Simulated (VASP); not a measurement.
# ZrH2 (P4_2/mnm) in VASP: single point with PBE

Aim: the single point of ZrH2 with PBE.

Program: VASP 6.6.1. These are calculated values, not measurements. Logs are shortened: lines on timing, memory, paths and dates and some standing lists are left out, and cuts for length are marked.

## (1) The cell of the first run

The structure is tetragonal, space group P4_2/mnm (No. 136). Conventional cell: a = 4.575 Å, b = 4.575 Å, c = 3.046 Å, α = 90.00°, β = 90.00°, γ = 90.00°. Zr (site symmetry mmm) has 6 H at 1.97 to 1.98 Å within 2.6 Å. Within 2.6 Å of H (site symmetry m2m) lie 3 Zr at 1.97 to 1.98 Å and 1 H at 2.52 Å.

The cell was built from a structure type or drawn by symmetry, and may not be a known phase.

## (2) Single point, PBE

The input, INCAR:

```
ALGO = Normal
EDIFF = 1E-6
ENCUT = 520
GGA = PE
ISIF = 2
ISMEAR = 0
LASPH = T
LCHARG = F
LREAL = F
LWAVE = F
NBANDS = 23
NELM = 100
PREC = Accurate
SIGMA = 0.1
```

The input, KPOINTS:

```
k-points
0
Gamma
  4 4 6
```

The input, POSCAR:

```
ZrH2
1.0
    4.5746914800      0.0000000000      0.0000000000
    0.0000000000      4.5746914800      0.0000000000
    0.0000000000      0.0000000000      3.0463668700
Zr H
2 4
Direct
    0.0000000000      0.0000000000      0.0000000000
    0.5000000000      0.5000000000      0.5000000000
    0.1949551200      0.8050448800      0.5000000000
    0.3050448800      0.3050448800      0.0000000000
    0.6949551200      0.6949551200      0.0000000000
    0.8050448800      0.1949551200      0.5000000000
```

Potentials or basis: VASP PAW PBE potentials, release 64 (Zr_sv, H).

On the command line:

```sh
> cat potpaw_PBE.64/Zr_sv/POTCAR potpaw_PBE.64/H/POTCAR > POTCAR
> mpirun -np 1 vasp_std > vasp.out
```

OUTCAR:

```text
EDIFF = 1E-6
   ENCUT = 520
   GGA = PE
   ISIF = 2
   ISMEAR = 0
   LASPH = T
   LREAL = F
   NELM = 100
   PREC = Accurate

 ion  position               nearest neighbor table
   1  0.000  0.000  0.000-   4 1.97   5 1.97   3 1.98   6 1.98   3 1.98   6 1.98   2 3.58   2 3.58
                             2 3.58   2 3.58   2 3.58   2 3.58   2 3.58   2 3.58
   2  0.500  0.500  0.500-   3 1.97   6 1.97   5 1.98   4 1.98   4 1.98   5 1.98   1 3.58   1 3.58
                             1 3.58   1 3.58   1 3.58   1 3.58   1 3.58   1 3.58
   3  0.195  0.805  0.500-   2 1.97   1 1.98   1 1.98
   4  0.305  0.305  0.000-   1 1.97   2 1.98   2 1.98
   5  0.695  0.695  0.000-   1 1.97   2 1.98   2 1.98
   6  0.805  0.195  0.500-   2 1.97   1 1.98   1 1.98

  LATTYP: Found a simple tetragonal cell.
 ALAT       =     4.5746914800
 C/A-ratio  =     0.6659174467

  Lattice vectors:

 A1 = (   4.5746914800,   0.0000000000,   0.0000000000)
 A2 = (   0.0000000000,   4.5746914800,   0.0000000000)
 A3 = (   0.0000000000,   0.0000000000,   3.0463668700)

Analysis of symmetry for initial positions (statically):
=====================================================================
 Subroutine PRICEL returns:
 Original cell was already a primitive cell.

 Routine SETGRP: Setting up the symmetry group for a
 simple tetragonal supercell.

 Subroutine GETGRP returns: Found 16 space group operations
 (whereof  8 operations were pure point group operations)
 out of a pool of 16 trial point group operations.

The static configuration has the point symmetry D_2h.
 The point group associated with its full space group is D_4h.

Analysis of symmetry for dynamics (positions and initial velocities):
=====================================================================
 Subroutine PRICEL returns:
 Original cell was already a primitive cell.

 Routine SETGRP: Setting up the symmetry group for a
 simple tetragonal supercell.

 Subroutine GETGRP returns: Found 16 space group operations
 (whereof  8 operations were pure point group operations)
 out of a pool of 16 trial point group operations.

The dynamic configuration has the point symmetry D_2h.
 The point group associated with its full space group is D_4h.

 Subroutine INISYM returns: Found 16 space group operations
 (whereof  8 operations are pure point group operations),
 and found     1 'primitive' translations

[... 100 lines left out ...]
   NELM   =    100;   NELMIN=  2; NELMDL= -5     # of ELM steps
   EDIFF  = 0.1E-05   stopping-criterion for ELM
   LREAL  =      F    real-space projection
   EDIFFG = 0.1E-04   stopping-criterion for IOM
   NSW    =      0    number of steps for IOM
   IBRION =     -1    ionic relax: 0-MD 1-quasi-New 2-CG
   NFREE  =      0    steps in history (QN), initial steepest desc. (CG)
   ISIF   =      2    stress and relaxation
   ISYM   =      2    0-nonsym 1-usesym 2-fastsym
   POTIM  = 0.5000    time-step for ionic-motion
   TEBEG  =    0.0;   TEEND  =   0.0 temperature during run
   PSTRESS=    0.0 pullay stress
   NELECT =      28.0000    total number of electrons
   NUPDOWN=      -1.0000    fix difference up-down
   EMIN   =  10.00;   EMAX   =-10.00  energy-range for DOS
   EFERMI =   0.00;   METHOD = LEGACY
   ISMEAR =     0;   SIGMA  =   0.10  broadening in eV -4-tet -1-fermi 0-gaus
   EFERMI_NEDOS =   21; number of points for ismear=-14 and -15
   IALGO  =     38    algorithm
   IMIX   =      4    mixing-type and parameters
     AMIX     =   0.40;   BMIX     =  1.00
     AMIX_MAG =   1.60;   BMIX_MAG =  1.00
  volume/ion in A,a.u.               =      10.63        71.71
  Fermi-wavevector in a.u.,A,eV,Ry     =   1.244397  2.351569 21.068941  1.548523
  Thomas-Fermi vector in A             =   2.378665
   LORBIT       =      0    0 simple, 1 ext, 2 COOP (PROOUT), +10 PAW based schemes
   GGA     = PE    functional components
   LHFCALC =     F    Hartree Fock is set to
   AEXX    =    0.0000 exact exchange contribution
   IVDW    =     0    specifies the selected vdW correction
   LEPSILON=     F    determine dielectric tensor
   LRPA    =     F    only Hartree local field effects (RPA)
 non-spin polarized calculation
 Gauss-broadening in eV      SIGMA  =   0.10
  energy-cutoff  :      520.00
  volume of cell :       63.75
 maximum number of plane-waves:      1747
 NGX is ok and might be reduce to    36
   NGX = 17   NGY = 17   NGZ = 11

 number of electron      28.0000003 magnetization

 Free energy of the ion-electron system (eV)
  ---------------------------------------------------
  ext. energy  EPLUGINS =         0.00000000
  ---------------------------------------------------
  free energy    TOTEN  =       -32.36381661 eV

  energy without entropy =      -32.35637952  energy(sigma->0) =      -32.36009807

 E-fermi :   6.2644     XC(G=0): -10.3760

 val. band max:        6.1882010216   @ k =   0.5000   0.2500   0.1667
 cond. band min:       6.5060469299   @ k =   0.5000   0.5000   0.1667
 fundamental gap:      0.3178459084
 Fermi energy:         6.2644089395

 k-point     1 :       0.0000    0.0000    0.0000
  band No.  band energies     occupation
      1     -42.4286      2.00000
      2     -42.3728      2.00000
      3     -20.6994      2.00000
      4     -20.6994      2.00000
      5     -20.3713      2.00000
      6     -20.3713      2.00000
[... 613 lines left out ...]
     22      13.5060      0.00000
     23      14.0650      0.00000

------------------------ aborting loop because EDIFF is reached ----------------------------------------

  FORCE on cell =-STRESS in cart. coord.  units (eV):
  Direction    XX          YY          ZZ          XY          YZ          ZX
  --------------------------------------------------------------------------------------
  -------------------------------------------------------------------------------------
  Total        0.0378545      0.0378545      4.6085428      0.0000000      0.0000000      0.0000000
  in kB        0.9513107      0.9513107    115.8159522      0.0000000      0.0000000      0.0000000
  external PRESSURE =      39.2395245 kB  Pullay stress =       0.0000000 kB

 VOLUME and BASIS-vectors are now :
 -----------------------------------------------------------------------------
  energy-cutoff  :      520.00
  volume of cell :       63.75
      direct lattice vectors                 reciprocal lattice vectors
     4.574691480  0.000000000  0.000000000     0.218593976  0.000000000  0.000000000
     0.000000000  4.574691480  0.000000000     0.000000000  0.218593976  0.000000000
     0.000000000  0.000000000  3.046366870     0.000000000  0.000000000  0.328259872

 POSITION                                       TOTAL-FORCE (eV/Angst)
 -----------------------------------------------------------------------------------
      0.00000      0.00000      0.00000        -0.000000     -0.000000      0.000000
      2.28735      2.28735      1.52318        -0.000000     -0.000000      0.000000
      0.89186      3.68283      1.52318        -0.017557      0.017557      0.000000
      1.39549      1.39549      0.00000         0.017557      0.017557      0.000000
      3.17921      3.17921      0.00000        -0.017557     -0.017557      0.000000
      3.68283      0.89186      1.52318         0.017557     -0.017557      0.000000
 -----------------------------------------------------------------------------------
    total drift:                                0.000000      0.000000      0.000000

  FREE ENERGIE OF THE ION-ELECTRON SYSTEM (eV)
  ---------------------------------------------------
  free  energy   TOTEN  =       -32.3638166112 eV

  energy  without entropy=      -32.3563795196  energy(sigma->0) =      -32.36009807
```

stdout:

```text
POSCAR found type information on POSCAR ZrH
 POSCAR found :  2 types and       6 ions
 scaLAPACK will be used
 LDA part: xc-table for (Slater+PW92), standard interpolation
 POSCAR, INCAR and KPOINTS ok, starting setup
 FFT: planning ... GRIDC
 FFT: planning ... GRID_SOFT
 FFT: planning ... GRID
 WAVECAR not read
 entering main loop
```

Run time: 1.7 min. Hardware: 1 thread of AMD EPYC, shared host; peak memory 0.15 GiB.

What came out:

| Property | Result |
| --- | --- |
| Free energy | -32.3638 eV |
| Pressure | 3.9 GPa |
| Largest force | 0.025 eV/Å |
| Band gap on the k mesh | zero (bands 14 and 15 overlap by 0.45 eV) |

Forces in eV/Å, atoms in the order of the input:
```
Zr   0.000  0.000  0.000
Zr   0.000  0.000  0.000
H   -0.018  0.018  0.000
H    0.018  0.018  0.000
H   -0.018 -0.018  0.000
H    0.018 -0.018  0.000
```

Stress tensor (GPa, compression positive):
```
 0.10  0.00  0.00
 0.00  0.10  0.00
 0.00  0.00 11.58
```

Caveat: the cell stands under pressure.
